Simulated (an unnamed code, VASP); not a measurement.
**C in VASP and in the unnamed code**

File INCAR:

```
PREC = Accurate
ENCUT = 600
EDIFF = 1E-6
ISMEAR = 0
SIGMA = 0.1
LREAL = False
LASPH = True
NELM = 60
ALGO = Normal
ISIF = 3
LWAVE = False
LCHARG = False
GGA = PE
IBRION = 2
NSW = 90
EDIFFG = -0.04
```

KPOINTS

```
Automatic mesh
0
Gamma
  8 8 8
```

The input POSCAR:

```
C
1.0
   -1.6583537900      1.6583537900      3.0681311100
    1.6583537900     -1.6583537900      3.0681311100
    1.6583537900      1.6583537900     -3.0681311100
C
8
Direct
    0.8750000000      0.9100961200      0.5350961200
    0.3750000000      0.3399038800      0.4649038800
    0.6600961200      0.6250000000      0.5350961200
    0.0899038800      0.1250000000      0.4649038800
    0.8750000000      0.3399038800      0.9649038800
    0.3750000000      0.9100961200      0.0350961200
    0.0899038800      0.6250000000      0.9649038800
    0.6600961200      0.1250000000      0.0350961200
```

Input for the unnamed code:

```yaml
crystal:
  lattice:
    - [-1.65835379, 1.65835379, 3.06813111]
    - [1.65835379, -1.65835379, 3.06813111]
    - [1.65835379, 1.65835379, -3.06813111]
  atoms:
    - { symbol: C, position: [0.875, 0.91009612, 0.53509612] }
    - { symbol: C, position: [0.375, 0.33990388, 0.46490388] }
    - { symbol: C, position: [0.66009612, 0.625, 0.53509612] }
    - { symbol: C, position: [0.08990388, 0.125, 0.46490388] }
    - { symbol: C, position: [0.875, 0.33990388, 0.96490388] }
    - { symbol: C, position: [0.375, 0.91009612, 0.03509612] }
    - { symbol: C, position: [0.08990388, 0.625, 0.96490388] }
    - { symbol: C, position: [0.66009612, 0.125, 0.03509612] }
basis:
  ecutwfc: 420
kpoints:
  mp_grid: { grid: [8, 8, 8] }
hamiltonian:
  xc: pbe
scf:
  occupations: { method: gaussian, width: 0.1 }
  lower_state_search: "off"
output:
  forces: true
  stress: true
  eigenvalues: true
relax:
  adjacent_minimum: "off"
  f_tol: 0.04
  max_steps: 70
  cell: { stress_tol: 0.4 }
```

Alike in both runs: task relaxation of cell and atoms; functional PBE; k mesh 8 × 8 × 8; occupations gaussian, width 0.1 eV; no spin polarisation.

|  | VASP | unnamed code |
| --- | --- | --- |
| version | VASP 6.6.1 | unnamed code |
| potentials or method | VASP PAW PBE potentials, release 64 (C), cutoff 600 eV | scalar-relativistic, plane waves, PAW |
| valence electrons in the cell | 32 | 32 |

The unnamed code gave:

| Quantity | Value |
| --- | --- |
| gap on the k mesh at the Fermi level, each at its own relaxed structure (eV) | 2.40 |
| relaxed volume (Å³/atom) | 8.49 |
| relaxed cell length with the largest relative difference (Å) | 4.625 |

Problem. What did VASP give for the same quantities?

Solution. gap on the k mesh at the Fermi level, each at its own relaxed structure (eV): 1.94; relaxed volume (Å³/atom): 7.86; relaxed cell length with the largest relative difference (Å): 4.357.

One of these differences is far larger than is usual between the two programs; its cause wasn't traced.

Noted on VASP's run: the volume moved by over 15 %.

How long it took:

|  | VASP | unnamed code |
| --- | --- | --- |
| wall time | not given | 102 s |
| run on | 1 core | 1 thread |
| processor | Intel Xeon 6975P-C | Arm Neoverse V2 |
| launch command | `mpirun -np 1 vasp_std > vasp.out` | `dft run input.yaml --threads 1 --pin off --max-ram 2560MiB --backend cpu --events-out ev --progress --plain --runs-dir out` |

Each run was timed once on a host shared with other jobs, which can slow it. The unnamed code's time covers its whole relaxation, of 28 steps. The unnamed code was a development build.
